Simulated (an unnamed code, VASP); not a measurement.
Two plane-wave programs on Hf2N

INCAR

```
PREC = Accurate ; ENCUT = 520
EDIFF = 1E-6 ; ISMEAR = 0
SIGMA = 0.15 ; LREAL = False
LASPH = True ; NELM = 60
ALGO = Normal ; ISIF = 2
LWAVE = False ; LCHARG = False
GGA = PS ; NBANDS = 34
```

Contents of KPOINTS:

```
Automatic mesh
0
Gamma
  8 8 14
```

POSCAR

```
Hf2N
1.0
    5.1501009623      0.0000000000      0.0000000000
    0.0000000000      5.1501009623      0.0000000000
    0.0000000000      0.0000000000      3.1387213112
Hf N
4 2
Direct
    0.2954631013      0.2954631013      0.0000000000
    0.7045368987      0.7045368987      0.0000000000
    0.7954631013      0.2045368987      0.5000000000
    0.2045368987      0.7954631013      0.5000000000
    0.0000000000      0.0000000000      0.0000000000
    0.5000000000      0.5000000000      0.5000000000
```

Input for the unnamed code:

```yaml
crystal:
  lattice:
    - [5.1501009623, 0.0, 0.0]
    - [0.0, 5.1501009623, 0.0]
    - [0.0, 0.0, 3.1387213112]
  atoms:
    - { symbol: Hf, position: [0.2954631013, 0.2954631013, 0.0] }
    - { symbol: Hf, position: [0.7045368987, 0.7045368987, 0.0] }
    - { symbol: Hf, position: [0.7954631013, 0.2045368987, 0.5] }
    - { symbol: Hf, position: [0.2045368987, 0.7954631013, 0.5] }
    - { symbol: "N", position: [0.0, 0.0, 0.0] }
    - { symbol: "N", position: [0.5, 0.5, 0.5] }
kpoints:
  mp_grid: { grid: [8, 8, 14] }
hamiltonian:
  xc: pbesol
  pseudopotentials: { kind: paw, paw: { folder: soft_1 } }
scf:
  occupations: { method: gaussian, width: 0.15 }
  eigensolver: { kind: davidson }
output:
  forces: true
  eigenvalues: true
  stress: true
```

Alike in both runs: task single point; functional PBEsol; k mesh 8 × 8 × 14; occupations gaussian, width 0.15 eV; no spin polarisation.

```csv
,VASP,unnamed code
version,VASP 6.6.1,unnamed code
potentials or method,"VASP PAW PBE potentials, release 64 (Hf_pv, N)","scalar-relativistic, plane waves, PAW"
plane-wave cutoff (eV),520,420
valence electrons in the cell,50,114
```

|  | VASP | unnamed code | unnamed code less VASP |
| --- | --- | --- | --- |
| gap on the k mesh at the Fermi level (eV) | none | none | - |
| pressure (GPa) | 19.6 | 20.5 | +0.88 |
| traceless stress, the component that is largest in VASP (GPa) | 0.47 | 0.63 | +0.155 |
| rms of the force components (eV/Å) | 0.086 | 0.088 | +0.0017 |

VASP's potentials were made for PBE, not for PBEsol, and the unnamed code warns of the same on its side. Atom by atom the forces differ by 0.002 eV/Å (rms over components). A gap of «none» marks a metal or a gap that the smearing closes. VASP's potentials hold 50 valence electrons a cell and the unnamed code's 114, so a difference there can come from the potentials and not from the codes.

Neither program's run includes spin-orbit coupling.

Time and hardware:

- unnamed code: 18 s of wall time on 4 threads of an Arm Neoverse V2, started by `dft run input.yaml --threads 4 --pin off --max-ram 8192MiB --backend cpu --events-out ev --progress --plain --runs-dir out`.

Each time is that of a single run on a host shared with other jobs, which can slow it. A run may also have computed things that aren't shown. The unnamed code was a development build.
